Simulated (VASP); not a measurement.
A run of VASP 6.6.1:

File INCAR:

```
ALGO     = Normal         # electronic algorithm
EDIFF    = 1E-6           # SCF threshold, eV
ENCUT    = 750            # plane-wave cutoff, eV
GGA      = PS             # functional
GGA_COMPAT= F            
ISIF     = 2              # what is computed and relaxed
ISMEAR   = -1             # smearing method
LASPH    = T              # aspherical terms in the spheres
LCHARG   = T              # write CHGCAR
LELF     = T              # ELF
LREAL    = F              # projectors in reciprocal space
LVHAR    = T            
LWAVE    = F              # write WAVECAR
NBANDS   = 14             # bands
NELM     = 120            # most SCF steps
PREC     = Accurate       # precision mode
SIGMA    = 0.05           # smearing width, eV
```

File KPOINTS:

```
k-points
0
Gamma
  10 10 3
```

POSCAR

```
Li
1.0
    2.3098152370      0.0000000000      0.0000000000
   -1.1549076185      2.0003586733      0.0000000000
    0.0000000000      0.0000000000      7.6507917016
Li
4
Direct
    0.0000000000      0.0000000000      0.0000000000
    0.3333333333      0.6666666667      0.2500000000
    0.0000000000      0.0000000000      0.5000000000
    0.6666666667      0.3333333333      0.7500000000
```

Potentials or basis: VASP PAW PBE potentials, release 64 (Li_sv).

Command:

```console
$ cat potpaw_PBE.64/Li_sv/POTCAR > POTCAR
$ mpirun -np 1 vasp_std > vasp.out
```

Hardware: 1 thread of Intel(R) Xeon(R) Processor (Emerald Rapids), on a shared host.

Estimate the wall time of this run.

Wall time 22 s on 1 thread of Intel(R) Xeon(R) Processor (Emerald Rapids), with other jobs on the host, peak memory 0.18 GiB. Counts: scf iterations 12, k points 28.
